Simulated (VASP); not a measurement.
**Li: single point with PBEsol+D3(BJ)**

Li:

```xyz
1
Lattice="0.0000 1.8977 1.8977 1.8977 0.0000 1.8977 1.8977 1.8977 0.0000" Properties=species:S:1:pos:R:3 pbc="T T T"
Li    0.0000    0.0000    0.0000
```

This isn't the form of Li at room conditions, which is bcc.

```json
{"Program": "VASP 6.6.1", "Task": "single point", "Functional": "PBEsol", "Dispersion": "D3(BJ)", "Potentials or basis": "VASP PAW PBE potentials, release 64 (Li_sv)", "Cutoff": "750 eV", "k mesh": "18 × 18 × 18", "Occupations": "gaussian, width 0.1 eV", "Spin": "no spin polarisation", "Dipole correction": "no", "Further INCAR settings": "ALGO = Normal; EDIFF = 1e-06; NBANDS = 8"}
```

```json
{"Pressure": "7.3 GPa", "Band gap on the k mesh": "zero (an odd number of electrons rules out a gap without spin polarisation)", "Dispersion energy per atom": "-0.224 eV"}
```

Levels at points of the mesh, in eV from the Fermi level:
```csv
k point,band 1,band 2,band 3,band 4,band 5,band 6
"(0.00, 0.00, 0.00)",-45.31,-3.98,18.86,18.86,18.86,23.48
"(0.50, 0.00, 0.00)",-45.23,-0.21,4.50,16.58,16.58,21.29
"(0.50, 0.50, 0.00)",-45.20,1.85,6.34,10.96,10.96,13.55
```

Run time: 16 s on 1 thread of Intel Xeon 8481C (shared host), peak memory 0.16 GiB.

Caveat: the cell stands under pressure; the PAW data sets were made with another functional, which shifts forces and pressure a little.
